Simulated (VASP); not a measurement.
A run of VASP 6.6.1:

File POSCAR:

```
MgO
1.0
    0.0000000000      2.1085000000      2.1085000000
    2.1085000000      0.0000000000      2.1085000000
    2.1085000000      2.1085000000      0.0000000000
Mg O
1 1
Direct
    0.0000000000      0.0000000000      0.0000000000
    0.5000000000      0.5000000000      0.5000000000
```

INCAR.step1

```
SYSTEM = MgO
  ALGO = Normal
  EDIFF = 1E-5
  ENCUT = 520
  GGA = PE
  GGA_COMPAT = .FALSE.
  ISIF = 2
  ISMEAR = 0
  LASPH = .TRUE.
  LREAL = .FALSE.
  LWAVE = .TRUE.
  NBANDS = 11
  NELM = 120
  PREC = Accurate
  SIGMA = 0.01
```

INCAR.step2

```
SYSTEM = MgO
  AEXX = 0.05
  ALGO = Normal
  EDIFF = 1E-6
  ENCUT = 520
  GGA = PE
  GGA_COMPAT = .FALSE.
  ISIF = 2
  ISMEAR = 0
  ISTART = 1
  LASPH = .TRUE.
  LCHARG = .TRUE.
  LELF = .TRUE.
  LHFCALC = .TRUE.
  LREAL = .FALSE.
  LVHAR = .TRUE.
  LWAVE = .FALSE.
  NBANDS = 11
  NELM = 120
  PREC = Accurate
  PRECFOCK = Normal
  SIGMA = 0.01
```

Contents of KPOINTS:

```
k-points
0
G
  4 4 4
  0 0 0
```

Potentials or basis: VASP PAW PBE potentials, release 64 (Mg, O).

Launch:

```bash
$ cat potpaw_PBE.64/Mg/POTCAR potpaw_PBE.64/O/POTCAR > POTCAR
$ cp INCAR.step1 INCAR
$ mpirun -np 1 vasp_std > vasp.out
$ cp INCAR.step2 INCAR
$ mpirun -np 1 vasp_std > vasp.out
```

Hardware: 1 thread of Intel Xeon 8259CL, with other jobs on the host.

**Question.** How long does it take, and how much memory?

**Answer.** Wall time 93 s on 1 thread of Intel Xeon 8259CL, with other jobs on the host, peak memory 0.15 GiB. Counts: k points 8.
